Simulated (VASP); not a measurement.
Wanted: the native input for a VASP 6.6.1 run.

| Property | Result |
| --- | --- |
| Task | single point |
| Functional | PBE |
| Potentials or basis | VASP PAW PBE potentials, release 64 (Ca_sv) |
| Cutoff | 400 eV |
| k mesh | 8 × 8 × 8 |
| Occupations | gaussian, width 0.1 eV |
| Spin | no spin polarisation |
| Dipole correction | no |
| Further INCAR settings | ALGO = Normal; EDIFF = 1e-06; NBANDS = 17 |

The structure of Ca lies in POSCAR:

```
Ca
1.0
    0.0000000000     -4.6121553000      0.0000000000
   -5.3193840880     -2.3060776500      0.0000000000
   -0.3095943569     -2.3060776500     -5.3524922676
Ca
2
Direct
    0.5502378000      0.2032781700      0.6962462300
    0.4497622000      0.7967218300      0.3037537700
```

The input as run:

INCAR

```
SYSTEM = Ca
PREC = Accurate
ENCUT = 400
EDIFF = 1E-6
ISMEAR = 0
SIGMA = 0.1
LREAL = .FALSE.
LASPH = .TRUE.
NELM = 120
ALGO = Normal
ISIF = 2
LWAVE = .FALSE.
LCHARG = .FALSE.
GGA = PE
NBANDS = 17
GGA_COMPAT = .FALSE.
```

KPOINTS

```
regular mesh
0
G
  8 8 8
  0 0 0
```

Potentials or basis: VASP PAW PBE potentials, release 64 (Ca_sv).

Run with:

```sh
$ cat potpaw_PBE.64/Ca_sv/POTCAR > POTCAR
$ mpirun -np 1 vasp_std > vasp.out
```

Results of the run:

```yaml
Pressure: -1.7 GPa
Largest_force: 0.321 eV/Å
Band_gap_on_the_k_mesh: zero (bands 10 and 11 overlap by 0.81 eV)
```

Wall time 3.9 min on 1 thread of Intel Xeon 8259CL, with other jobs on the host, peak memory 0.33 GiB.
